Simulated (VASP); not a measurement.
Here is a VASP 6.6.1 calculation.

The input INCAR:

```
SYSTEM = Fe
PREC = Accurate
ENCUT = 600
EDIFF = 1E-6
ISMEAR = -1
SIGMA = 0.1
LREAL = .False.
LASPH = .True.
NELM = 120
ALGO = Normal
ISIF = 2
LWAVE = .False.
LCHARG = .False.
GGA = PE
NBANDS = 10
GGA_COMPAT = .False.
```

KPOINTS

```
regular mesh
0
Gamma
  6 6 6
  0 0 0
```

POSCAR

```
Fe
1.0
   -1.3807996972      1.3807996972      1.3807996972
    1.3807996972     -1.3807996972      1.3807996972
    1.3807996972      1.3807996972     -1.3807996972
Fe
1
Direct
    0.0000000000      0.0000000000      0.0000000000
```

Potentials or basis: VASP PAW PBE potentials, release 64 (Fe).

The run is started by

```sh
$ cat potpaw_PBE.64/Fe/POTCAR > POTCAR
$ mpirun -np 1 vasp_std > vasp.out
```

(1) What does it give for the band gap on the k mesh?

(2) What does it give for the pressure?

## Answers

(1) zero (band 4 reaches 7.79 eV, above the bottom of band 5 at 5.64 eV).

(2) 0.9 GPa.

Caveat: the k points lie up to 0.54 Å⁻¹ apart; the run has no spin polarisation.

The PBE single point behind this took 3.6 s of wall time on one MPI rank of Intel Xeon 8259CL. The host was shared with other jobs, which can slow a run.
